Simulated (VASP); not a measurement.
Here is a VASP 6.6.1 calculation.

INCAR

```
SYSTEM = Be2ZnSe
ALGO = Normal ; EDIFF = 1E-6
ENCUT = 600 ; GGA = PE
GGA_COMPAT = .FALSE. ; ISIF = 2
ISMEAR = 0 ; LASPH = .TRUE.
LCHARG = .FALSE. ; LREAL = .FALSE.
LWAVE = .FALSE. ; NBANDS = 19
NELM = 120 ; PREC = Accurate
SIGMA = 0.2
```

KPOINTS

```
k-points
0
G
  6 6 4
  0 0 0
```

The input POSCAR:

```
Be2ZnSe
1.0
    3.6887195682      0.0000000000      0.0000000000
   -1.8443597841      3.1945248535      0.0000000000
    0.0000000000      0.0000000000      5.0775853506
Be Zn Se
2 1 1
Direct
    0.3333333333      0.6666666667      0.3210160738
    0.6666666667      0.3333333333      0.6789839262
    0.0000000000      0.0000000000      0.5000000000
    0.0000000000      0.0000000000      0.0000000000
```

Potentials or basis: VASP PAW PBE potentials, release 64 (Be, Zn, Se).

Command:

```bash
$ cat potpaw_PBE.64/Be/POTCAR potpaw_PBE.64/Zn/POTCAR potpaw_PBE.64/Se/POTCAR > POTCAR
$ mpirun -np 1 vasp_std > vasp.out
```

(1) Estimate the pressure.

(2) Estimate the band gap on the k mesh.

Results:

(1) 0.3 GPa.

(2) zero (bands 11 and 12 overlap by 3.80 eV).

The PBE single point behind this (4 atoms in its input) took 27 s of wall time on one MPI rank of Intel Xeon 8481C. The host was shared with other jobs, which can slow a run.
